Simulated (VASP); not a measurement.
Write the native input for VASP 6.6.1 that does the following.

* Task: single point
* Functional: r2SCAN
* Potentials or basis: VASP PAW PBE potentials, release 64 (Ga_d, P)
* Cutoff: 520 eV
* k mesh: 7 × 5 × 1
* Occupations: fermi-dirac, width 0.02 eV
* Spin: no spin polarisation
* Dipole correction: no
* Further INCAR settings: ALGO = Normal; EDIFF = 1e-06; NBANDS = 36

System: GaP, a slab with vacuum.

```xyz
6
Lattice="3.8545 0.0000 0.0000 0.0000 5.4511 0.0000 0.0000 0.0000 19.8545" Properties=species:S:1:pos:R:3 pbc="T T T"
Ga    0.9636    0.4856    8.3369
Ga    2.8909    3.6236    9.9272
Ga    0.9636    0.4853   11.5178
P     2.8909    4.7663    7.8005
P     0.9636    2.2264    9.9273
P     2.8909    4.7660   12.0538
```

The input as run:

POSCAR

```
GaP
1.0
    3.8544998748      0.0000000000      0.0000000000
    0.0000000000      5.4510859991      0.0000000000
    0.0000000000      0.0000000000     19.8545000000
Ga P
3 3
Direct
    0.2500000000      0.0890755679      0.4198976797
    0.7500000000      0.6647526508      0.4999978798
    0.2500000000      0.0890366709      0.5801126788
    0.7500000000      0.8743834300      0.3928844445
    0.2500000000      0.4084285688      0.5000024575
    0.7500000000      0.8743231116      0.6071048598
```

INCAR.step1

```
SYSTEM = GaP
  PREC = Accurate
  ENCUT = 520
  ISMEAR = -1
  SIGMA = 0.02
  LREAL = .FALSE.
  LASPH = .TRUE.
  NELM = 80
  NBANDS = 36
  GGA = PE
  ALGO = Normal
  EDIFF = 1E-4
  LWAVE = .TRUE.
  LCHARG = .FALSE.
```

INCAR.step2

```
SYSTEM = GaP
  PREC = Accurate
  ENCUT = 520
  EDIFF = 1E-6
  ISMEAR = -1
  SIGMA = 0.02
  LREAL = .FALSE.
  LASPH = .TRUE.
  NELM = 80
  ALGO = Normal
  ISIF = 2
  LWAVE = .FALSE.
  LCHARG = .FALSE.
  METAGGA = R2SCAN
  LMIXTAU = .TRUE.
  NBANDS = 36
  ISTART = 1
```

KPOINTS

```
regular mesh
0
G
  7 5 1
  0 0 0
```

Potentials or basis: VASP PAW PBE potentials, release 64 (Ga_d, P).

The run is started by

```console
$ cat potpaw_PBE.64/Ga_d/POTCAR potpaw_PBE.64/P/POTCAR > POTCAR
$ cp INCAR.step1 INCAR
$ mpirun -np 1 vasp_std > vasp.out
$ cp INCAR.step2 INCAR
$ mpirun -np 1 vasp_std > vasp.out
```

Results of the run:

The largest force is 0.017 eV/Å and the band gap on the k mesh is 0.84 eV (least direct gap 1.23 eV).

Caveat: the PAW data sets were made with another functional, which shifts forces and pressure a little.

It took 31 min on 1 thread of Intel Xeon 8259CL, with other jobs on the host, peak memory 0.54 GiB.
